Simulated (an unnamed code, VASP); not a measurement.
## Two plane-wave programs on MgCd3Te2

```xyz
6
Lattice="2.7182 1.5693 6.6441 -2.7182 1.5693 6.6441 0.0000 -3.1387 6.6441" Properties=species:S:1:pos:R:3 pbc="T T T"
Mg    0.0000    0.0000    0.0000
Cd   -1.3591    0.7847    3.3221
Cd    1.3591    0.7847    3.3221
Cd    0.0000   -1.5693    3.3221
Te    0.0000    0.0000   12.1754
Te    0.0000    0.0000    7.7570
```

Change from the starting cell: species swapped into the Ce2FeRu3 type (R-3m, No. 166).

Alike in both runs: functional PBE; k mesh 12 × 12 × 12; occupations gaussian, width 0.1 eV; no spin polarisation.

The unnamed code relaxed the structure, and its values are those at the end. VASP's run is a single point on that final structure, the one shown.

```csv
,VASP,unnamed code
version,VASP 6.6.1,unnamed code
potentials or method,"VASP PAW PBE potentials, release 64 (Mg, Cd, Te)","scalar-relativistic, plane waves, PAW"
plane-wave cutoff (eV),520,420
valence electrons in the cell,50,102
```

VASP gave:

```
gap on the k mesh at the Fermi level (eV) : none
pressure (GPa)                            : 0.2
```

**Question.** Which values does the unnamed code return?

**Answer.** gap on the k mesh at the Fermi level (eV): none; pressure (GPa): 0.0.

A gap of «none» marks a metal or a gap that the smearing closes. The functional is the same, so the differences come from potentials, cutoffs and numerics. VASP's potentials hold 50 valence electrons a cell and the unnamed code's 102, so a difference there can come from the potentials and not from the codes.

Spin-orbit coupling is off throughout.

Run times:

- unnamed code: 26 min of wall time on 1 thread of an Intel Xeon at 2.5 GHz (Skylake/Cascade Lake), started by `dft run input.yaml --threads 1 --pin off --max-ram 2560MiB --backend cpu --events-out ev --progress --plain --runs-dir out`.

Each time is that of a single run on a host shared with other jobs, which can slow it. The unnamed code's time covers its whole relaxation, of 6 steps. The unnamed code was a development build. These times show the scale of the cost.
